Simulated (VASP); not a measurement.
# Nb2N in VASP: further runs

Runs on Nb2N. Level: PBEsol. Tasks: single point.

Program: VASP 6.6.1. These are calculated values, not measurements. Logs are shortened: lines on timing, memory, paths and dates and some standing lists are left out, and cuts for length are marked.

**1. The cell of the first run**

The cell holds a slab with vacuum, 3 atoms: a = 3.157 Å, b = 3.157 Å, c = 17.405 Å, α = 90.00°, β = 90.00°, γ = 120.00°.

**2. Single point, PBEsol**

INCAR reads:

```
SYSTEM = Nb2N
ALGO = Normal
EDIFF = 1E-6
ENCUT = 520
GGA = PS
GGA_COMPAT = .False.
ISIF = 2
ISMEAR = 0
LASPH = .True.
LCHARG = .False.
LREAL = .False.
LWAVE = .False.
NBANDS = 22
NELM = 120
NELMDL = -8
PREC = Accurate
SIGMA = 0.02
```

KPOINTS reads:

```
k-points
0
Gamma
  12 12 1
  0 0 0
```

POSCAR reads:

```
Nb2N
1.0
    3.1574200603      0.0000000000      0.0000000000
   -1.5787100301      2.7344059826      0.0000000000
    0.0000000000      0.0000000000     17.4048401059
Nb N
2 1
Direct
    0.3333333300      0.6666666700      0.5690853800
    0.6666666700      0.3333333300      0.4309146200
    0.0000000000      0.0000000000      0.5000000000
```

Potentials or basis: VASP PAW PBE potentials, release 64 (Nb_sv, N).

The run is started by

```bash
cat potpaw_PBE.64/Nb_sv/POTCAR potpaw_PBE.64/N/POTCAR > POTCAR
mpirun -np 1 vasp_std > vasp.out
```

OUTCAR:

```text
SYSTEM = Nb2N
   EDIFF = 1E-6
   ENCUT = 520
   GGA = PS
   ISIF = 2
   ISMEAR = 0
   LASPH = .True.
   LREAL = .False.
   NELM = 120
   NELMDL = -8
   PREC = Accurate

 ion  position               nearest neighbor table
   1  0.333  0.667  0.569-   3 2.18   3 2.18   3 2.18   2 3.02   2 3.02   2 3.02
   2  0.667  0.333  0.431-   3 2.18   3 2.18   3 2.18   1 3.02   1 3.02   1 3.02
   3  0.000  0.000  0.500-   1 2.18   2 2.18   1 2.18   2 2.18   2 2.18   1 2.18

  LATTYP: Found a hexagonal cell.
 ALAT       =     3.1574200603
 C/A-ratio  =     5.5123612866

  Lattice vectors:

 A1 = (   3.1574200603,   0.0000000000,   0.0000000000)
 A2 = (  -1.5787100301,   2.7344059826,   0.0000000000)
 A3 = (   0.0000000000,   0.0000000000,  17.4048401059)

Analysis of symmetry for initial positions (statically):
=====================================================================
 Subroutine PRICEL returns:
 Original cell was already a primitive cell.

 Routine SETGRP: Setting up the symmetry group for a
 hexagonal supercell.

 Subroutine GETGRP returns: Found 12 space group operations
 (whereof 12 operations were pure point group operations)
 out of a pool of 24 trial point group operations.

The static configuration has the point symmetry D_3d.

Analysis of symmetry for dynamics (positions and initial velocities):
=====================================================================
 Subroutine PRICEL returns:
 Original cell was already a primitive cell.

 Routine SETGRP: Setting up the symmetry group for a
 hexagonal supercell.

 Subroutine GETGRP returns: Found 12 space group operations
 (whereof 12 operations were pure point group operations)
 out of a pool of 24 trial point group operations.

The dynamic configuration has the point symmetry D_3d.

 Subroutine INISYM returns: Found 12 space group operations
 (whereof 12 operations are pure point group operations),
 and found     1 'primitive' translations

----------------------------------------------------------------------------------------

                                     Primitive cell

  volume of cell :     150.2676

  direct lattice vectors                    reciprocal lattice vectors
     3.157420060  0.000000000  0.000000000     0.316714273  0.182855071  0.000000000
    -1.578710030  2.734405983  0.000000000     0.000000000  0.365710142  0.000000000
     0.000000000  0.000000000 17.404840106     0.000000000  0.000000000  0.057455282

  length of vectors
     3.157420060  3.157420060 17.404840106     0.365710142  0.365710142  0.057455282

  position of ions in fractional coordinates (direct lattice)
     0.333333330  0.666666670  0.569085380
     0.666666670  0.333333330  0.430914620
     0.000000000  0.000000000  0.500000000

  ion indices of the primitive-cell ions
   primitive index   ion index
                 1           1
                 2           2
                 3           3

----------------------------------------------------------------------------------------

 KPOINTS: k-points

Automatic generation of k-mesh.
 Grid dimensions read from file:
 generate k-points for:   12   12    1

 Generating k-lattice:

  Cartesian coordinates                     Fractional coordinates (reciprocal lattice)
     0.026392856  0.015237923  0.000000000     0.083333333 -0.000000000  0.000000000
     0.000000000  0.030475845  0.000000000     0.000000000  0.083333333  0.000000000
     0.000000000  0.000000000  0.057455282     0.000000000  0.000000000  1.000000000

  Length of vectors
     0.030475845  0.030475845  0.057455282

  Shift w.r.t. Gamma in fractional coordinates (k-lattice)
     0.000000000  0.000000000  0.000000000

 Subroutine IBZKPT returns following result:
 ===========================================

 Found     19 irreducible k-points:

 Following reciprocal coordinates:
            Coordinates               Weight
  0.000000  0.000000  0.000000      1.000000
  0.083333 -0.000000  0.000000      6.000000
  0.166667  0.000000  0.000000      6.000000
  0.250000 -0.000000  0.000000      6.000000
  0.333333  0.000000  0.000000      6.000000
  0.416667  0.000000  0.000000      6.000000
[... 11 lines left out ...]
  0.333333  0.250000  0.000000     12.000000
  0.333333  0.333333  0.000000      2.000000
   k-points           NKPTS =     19   k-points in BZ     NKDIM =     19   number of bands    NBANDS=     22
   number of dos      NEDOS =    301   number of ions     NIONS =      3
   total plane-waves  NPLWV =  80640
   dimension x,y,z NGX =    24 NGY =   24 NGZ =  140
   dimension x,y,z NGXF=    48 NGYF=   48 NGZF=  280
   ions per type =               2   1
   NGX,Y,Z   is equivalent  to a cutoff of  12.64, 12.64, 13.37 a.u.
   NGXF,Y,Z  is equivalent  to a cutoff of  25.27, 25.27, 26.74 a.u.
 SYSTEM =  Nb2N
   PREC   = accura    normal or accurate (medium, high low for compatibility)
   ISTART =      0    job   : 0-new  1-cont  2-samecut
   ICHARG =      2    charge: 1-file 2-atom 10-const
   ISPIN  =      1    spin polarized calculation?
   LNONCOLLINEAR =      F non collinear calculations
   LSORBIT =      F    spin-orbit coupling
   LASPH  =      T    aspherical Exc in radial PAW
   ENCUT  =  520.0 eV  38.22 Ry    6.18 a.u.   5.87  5.87 32.36*2*pi/ulx,y,z
   NELM   =    120;   NELMIN=  2; NELMDL= -8     # of ELM steps
   EDIFF  = 0.1E-05   stopping-criterion for ELM
   LREAL  =      F    real-space projection
   EDIFFG = 0.1E-04   stopping-criterion for IOM
   NSW    =      0    number of steps for IOM
   IBRION =     -1    ionic relax: 0-MD 1-quasi-New 2-CG
   NFREE  =      0    steps in history (QN), initial steepest desc. (CG)
   ISIF   =      2    stress and relaxation
   ISYM   =      2    0-nonsym 1-usesym 2-fastsym
   POTIM  = 0.5000    time-step for ionic-motion
   TEBEG  =    0.0;   TEEND  =   0.0 temperature during run
   PSTRESS=    0.0 pullay stress
   NELECT =      31.0000    total number of electrons
   NUPDOWN=      -1.0000    fix difference up-down
   EMIN   =  10.00;   EMAX   =-10.00  energy-range for DOS
   EFERMI =   0.00;   METHOD = LEGACY
   ISMEAR =     0;   SIGMA  =   0.02  broadening in eV -4-tet -1-fermi 0-gaus
   EFERMI_NEDOS =   21; number of points for ismear=-14 and -15
   IALGO  =     38    algorithm
   IMIX   =      4    mixing-type and parameters
     AMIX     =   0.40;   BMIX     =  1.00
     AMIX_MAG =   1.60;   BMIX_MAG =  1.00
  volume/ion in A,a.u.               =      50.09       338.02
  Fermi-wavevector in a.u.,A,eV,Ry     =   0.967328  1.827984 12.731281  0.935723
  Thomas-Fermi vector in A             =   2.097204
   LORBIT       =      0    0 simple, 1 ext, 2 COOP (PROOUT), +10 PAW based schemes
   GGA     = PS    functional components
   LHFCALC =     F    Hartree Fock is set to
   AEXX    =    0.0000 exact exchange contribution
   IVDW    =     0    specifies the selected vdW correction
   LEPSILON=     F    determine dielectric tensor
   LRPA    =     F    only Hartree local field effects (RPA)
 non-spin polarized calculation
 Gauss-broadening in eV      SIGMA  =   0.02
  energy-cutoff  :      520.00
  volume of cell :      150.27
 maximum number of plane-waves:      4072
 NGX is ok and might be reduce to    24
   NGX = 11   NGY = 11   NGZ = 65

 number of electron      30.9999997 magnetization

 Free energy of the ion-electron system (eV)
  ---------------------------------------------------
  ext. energy  EPLUGINS =         0.00000000
  ---------------------------------------------------
  free energy    TOTEN  =       -30.17081454 eV

  energy without entropy =      -30.16984162  energy(sigma->0) =      -30.17032808

 E-fermi :   0.0405     XC(G=0):  -4.7079

 val. band max:       -0.0897019627   @ k =   0.5000  -0.0000   0.0000
 cond. band min:       0.0444700001   @ k =   0.2500   0.2500   0.0000
 fundamental gap:      0.1341719628
 Fermi energy:         0.0405146944

 k-point     1 :       0.0000    0.0000    0.0000
  band No.  band energies     occupation
      1     -55.6027      2.00000
      2     -55.5067      2.00000
      3     -32.1491      2.00000
      4     -31.4955      2.00000
      5     -31.3350      2.00000
      6     -31.3350      2.00000
[... 14 lines left out ...]
     21       1.7065      0.00000
     22       1.7065      0.00000

 k-point     2 :       0.0833   -0.0000    0.0000
  band No.  band energies     occupation
      1     -55.5967      2.00000
      2     -55.5035      2.00000
      3     -32.1374      2.00000
      4     -31.5077      2.00000
      5     -31.3691      2.00000
      6     -31.3502      2.00000
[... 14 lines left out ...]
     21       1.9049      0.00000
     22       2.1541      0.00000

 k-point     3 :       0.1667    0.0000    0.0000
  band No.  band energies     occupation
      1     -55.5799      2.00000
      2     -55.4952      2.00000
      3     -32.1067      2.00000
      4     -31.5716      2.00000
      5     -31.4341      2.00000
      6     -31.3889      2.00000
[... 14 lines left out ...]
     21       2.2187      0.00000
     22       3.1870      0.00000

 k-point     4 :       0.2500   -0.0000    0.0000
  band No.  band energies     occupation
      1     -55.5560      2.00000
      2     -55.4846      2.00000
      3     -32.0706      2.00000
      4     -31.7099      2.00000
      5     -31.5133      2.00000
      6     -31.4601      2.00000
[... 14 lines left out ...]
     21       2.4065      0.00000
     22       3.6929      0.00000

 k-point     5 :       0.3333    0.0000    0.0000
  band No.  band energies     occupation
      1     -55.5305      2.00000
      2     -55.4755      2.00000
      3     -32.0526      2.00000
      4     -31.8570      2.00000
      5     -31.6018      2.00000
      6     -31.4877      2.00000
[... 292 lines left out ...]
 k-point    17 :       0.2500    0.2500    0.0000
  band No.  band energies     occupation
      1     -55.5015      2.00000
      2     -55.4698      2.00000
      3     -32.0136      2.00000
      4     -31.8579      2.00000
      5     -31.7592      2.00000
      6     -31.5527      2.00000
[... 14 lines left out ...]
     21       3.6873      0.00000
     22       4.4384      0.00000

 k-point    18 :       0.3333    0.2500    0.0000
  band No.  band energies     occupation
      1     -55.4874      2.00000
      2     -55.4711      2.00000
      3     -31.9805      2.00000
      4     -31.8957      2.00000
      5     -31.7872      2.00000
      6     -31.6037      2.00000
[... 14 lines left out ...]
     21       3.8223      0.00000
     22       4.8064      0.00000

 k-point    19 :       0.3333    0.3333    0.0000
  band No.  band energies     occupation
      1     -55.4769      2.00000
      2     -55.4769      2.00000
      3     -31.9092      2.00000
      4     -31.8791      2.00000
      5     -31.8791      2.00000
      6     -31.6164      2.00000
[... 14 lines left out ...]
     21       3.8588      0.00000
     22       5.2039      0.00000

------------------------ aborting loop because EDIFF is reached ----------------------------------------

  FORCE on cell =-STRESS in cart. coord.  units (eV):
  Direction    XX          YY          ZZ          XY          YZ          ZX
  --------------------------------------------------------------------------------------
  -------------------------------------------------------------------------------------
  Total       -4.9977079     -4.9977079     -5.1406555     -0.0000000      0.0000000      0.0000000
  in kB      -53.2863605    -53.2863605    -54.8104905     -0.0000000      0.0000000      0.0000000
  external PRESSURE =     -53.7944038 kB  Pullay stress =       0.0000000 kB

 VOLUME and BASIS-vectors are now :
 -----------------------------------------------------------------------------
  energy-cutoff  :      520.00
  volume of cell :      150.27
      direct lattice vectors                 reciprocal lattice vectors
     3.157420060  0.000000000  0.000000000     0.316714273  0.182855071  0.000000000
    -1.578710030  2.734405983  0.000000000     0.000000000  0.365710142  0.000000000
     0.000000000  0.000000000 17.404840106     0.000000000  0.000000000  0.057455282

 POSITION                                       TOTAL-FORCE (eV/Angst)
 -----------------------------------------------------------------------------------
     -0.00000      1.82294      9.90484        -0.000000     -0.000000     -2.122680
      1.57871      0.91147      7.50000         0.000000      0.000000      2.122680
      0.00000      0.00000      8.70242        -0.000000      0.000000      0.000000
 -----------------------------------------------------------------------------------
    total drift:                               -0.000000     -0.000000     -0.000000

  FREE ENERGIE OF THE ION-ELECTRON SYSTEM (eV)
  ---------------------------------------------------
  free  energy   TOTEN  =       -30.1708145405 eV

  energy  without entropy=      -30.1698416232  energy(sigma->0) =      -30.17032808
```

Run time: 84 s. Hardware: 1 thread of Intel Xeon 8481C, shared host; peak memory 0.28 GiB.

Results:

```
Free energy            : -30.1708 eV
Largest force          : 2.123 eV/Å
Band gap on the k mesh : zero (an odd number of electrons rules out a gap without spin polarisation)
```

Forces in eV/Å, atoms in the order of the input:
```
Nb   0.000  0.000 -2.123
Nb   0.000  0.000  2.123
N    0.000  0.000  0.000
```

Levels at points of the mesh, in eV from the Fermi level:
```
           k point  band 11  band 12  band 13  band 14  band 15  band 16  band 17  band 18  band 19  band 20
(0.00, 0.00, 0.00)    -5.86    -5.86    -1.90    -0.85    -0.73    -0.73    -0.63     0.84     0.84     1.22
(0.50, 0.00, 0.00)    -5.86    -5.82    -3.38    -0.33    -0.13     1.02     1.44     1.47     1.92     2.05
```

Caveat: there is no dipole correction, which matters where the two faces differ; the PAW data sets were made with another functional, which shifts forces and pressure a little.

**3. Single point, PBEsol**

INCAR reads:

```
ALGO     = Normal         # electronic algorithm
EDIFF    = 1E-6           # SCF threshold, eV
ENCUT    = 520            # plane-wave cutoff, eV
GGA      = PS             # functional
GGA_COMPAT= F            
ISIF     = 2              # what is computed and relaxed
ISMEAR   = 0              # smearing method
LASPH    = T              # aspherical terms in the spheres
LCHARG   = F              # write CHGCAR
LREAL    = F              # projectors in reciprocal space
LWAVE    = F              # write WAVECAR
NBANDS   = 22             # bands
NELM     = 120            # most SCF steps
NELMDL   = -8           
PREC     = Accurate       # precision mode
SIGMA    = 0.02           # smearing width, eV
```

KPOINTS reads:

```
k-points
0
Gamma
  12 12 1
```

Changes to POSCAR since step 2:

```diff
@@ -10,2 +10,2 @@
     0.6666666700      0.3333333300      0.4309146200
-    0.0000000000      0.0000000000      0.5000000000
+    0.0000000000      0.0000000000      0.4994254472
```

Potentials or basis: VASP PAW PBE potentials, release 64 (Nb_sv, N).

The run is started by

```bash
cat potpaw_PBE.64/Nb_sv/POTCAR potpaw_PBE.64/N/POTCAR > POTCAR
mpirun -np 1 vasp_std > vasp.out
```

OUTCAR:

```text
EDIFF = 1E-6
   ENCUT = 520
   GGA = PS
   ISIF = 2
   ISMEAR = 0
   LASPH = T
   LREAL = F
   NELM = 120
   NELMDL = -8
   PREC = Accurate

 ion  position               nearest neighbor table
   1  0.333  0.667  0.569-   3 2.19   3 2.19   3 2.19   2 3.02   2 3.02   2 3.02
   2  0.667  0.333  0.431-   3 2.18   3 2.18   3 2.18   1 3.02   1 3.02   1 3.02
   3  0.000  0.000  0.499-   2 2.18   2 2.18   2 2.18   1 2.19   1 2.19   1 2.19

  LATTYP: Found a hexagonal cell.
 ALAT       =     3.1574200603
 C/A-ratio  =     5.5123612866

  Lattice vectors:

 A1 = (   3.1574200603,   0.0000000000,   0.0000000000)
 A2 = (  -1.5787100301,   2.7344059826,   0.0000000000)
 A3 = (   0.0000000000,   0.0000000000,  17.4048401059)

Analysis of symmetry for initial positions (statically):
=====================================================================
 Subroutine PRICEL returns:
 Original cell was already a primitive cell.

[... 160 lines left out ...]
  ext. energy  EPLUGINS =         0.00000000
  ---------------------------------------------------
  free energy    TOTEN  =       -30.17026521 eV

  energy without entropy =      -30.16929165  energy(sigma->0) =      -30.16977843

 E-fermi :   0.0405     XC(G=0):  -4.7102

 val. band max:       -0.0892898816   @ k =   0.5000  -0.0000   0.0000
 cond. band min:       0.0445304470   @ k =   0.2500   0.2500   0.0000
 fundamental gap:      0.1338203286
 Fermi energy:         0.0405498880

 k-point     1 :       0.0000    0.0000    0.0000
  band No.  band energies     occupation
      1     -55.6027      2.00000
      2     -55.5066      2.00000
      3     -32.1490      2.00000
      4     -31.4955      2.00000
      5     -31.3352      2.00000
      6     -31.3352      2.00000
[... 464 lines left out ...]
     21       3.8581      0.00000
     22       5.2042      0.00000

------------------------ aborting loop because EDIFF is reached ----------------------------------------

  FORCE on cell =-STRESS in cart. coord.  units (eV):
  Direction    XX          YY          ZZ          XY          YZ          ZX
  --------------------------------------------------------------------------------------
  -------------------------------------------------------------------------------------
  Total       -4.9955797     -4.9955797     -5.1401297     -0.0000000      0.0000000      0.0000000
  in kB      -53.2636689    -53.2636689    -54.8048839     -0.0000000      0.0000000      0.0000000
  external PRESSURE =     -53.7774073 kB  Pullay stress =       0.0000000 kB

 VOLUME and BASIS-vectors are now :
 -----------------------------------------------------------------------------
  energy-cutoff  :      520.00
  volume of cell :      150.27
      direct lattice vectors                 reciprocal lattice vectors
     3.157420060  0.000000000  0.000000000     0.316714273  0.182855071  0.000000000
    -1.578710030  2.734405983  0.000000000     0.000000000  0.365710142  0.000000000
     0.000000000  0.000000000 17.404840106     0.000000000  0.000000000  0.057455282

 POSITION                                       TOTAL-FORCE (eV/Angst)
 -----------------------------------------------------------------------------------
     -0.00000      1.82294      9.90484         0.000000     -0.000000     -2.176929
      1.57871      0.91147      7.50000        -0.000000      0.000000      2.067115
      0.00000      0.00000      8.69242        -0.000000      0.000000      0.109814
 -----------------------------------------------------------------------------------
    total drift:                                0.000000      0.000000      0.000064

  FREE ENERGIE OF THE ION-ELECTRON SYSTEM (eV)
  ---------------------------------------------------
  free  energy   TOTEN  =       -30.1702652130 eV

  energy  without entropy=      -30.1692916497  energy(sigma->0) =      -30.16977843
```

OSZICAR:

```text
N       E                     dE             d eps       ncg     rms          rms(c)
DAV:   1     0.297175238530E+03    0.29718E+03   -0.16341E+04  1004   0.120E+03
DAV:   2    -0.705389098850E+00   -0.29788E+03   -0.28092E+03  1104   0.449E+02
DAV:   3    -0.316024447381E+02   -0.30897E+02   -0.29744E+02  1424   0.109E+02
[... 18 lines left out ...]
DAV:  22    -0.301702461865E+02   -0.30904E-04   -0.29645E-06   872   0.119E-02    0.164E-03
DAV:  23    -0.301702550502E+02   -0.88637E-05   -0.38249E-07   666   0.571E-03    0.107E-03
DAV:  24    -0.301702635007E+02   -0.84504E-05   -0.44342E-07   682   0.282E-03    0.735E-04
DAV:  25    -0.301702647913E+02   -0.12907E-05   -0.80288E-08   586   0.206E-03    0.244E-04
DAV:  26    -0.301702652130E+02   -0.42172E-06   -0.56388E-08   526   0.162E-03
   1 F= -.30170265E+02 E0= -.30169778E+02  d E =-.973563E-03
```

Wall time 94 s (1 thread of Intel Xeon 8481C, shared host); peak memory 0.28 GiB.

What came out:

* Free energy: -30.1703 eV
* Largest force: 2.177 eV/Å
* Band gap on the k mesh: zero (an odd number of electrons rules out a gap without spin polarisation)

Forces in eV/Å, atoms in the order of the input:
```
Nb   0.000  0.000 -2.177
Nb   0.000  0.000  2.067
N    0.000  0.000  0.110
```

Levels at points of the mesh, in eV from the Fermi level:
```tsv
k point	band 11	band 12	band 13	band 14	band 15	band 16	band 17	band 18	band 19	band 20
(0.00, 0.00, 0.00)	-5.86	-5.86	-1.90	-0.85	-0.73	-0.73	-0.63	0.84	0.84	1.22
(0.50, 0.00, 0.00)	-5.86	-5.82	-3.38	-0.33	-0.13	1.02	1.44	1.47	1.92	2.05
```

Caveat: there is no dipole correction, which matters where the two faces differ; the PAW data sets were made with another functional, which shifts forces and pressure a little.

The gap in the log of VASP goes by the Fermi energy; the results here count the filled bands.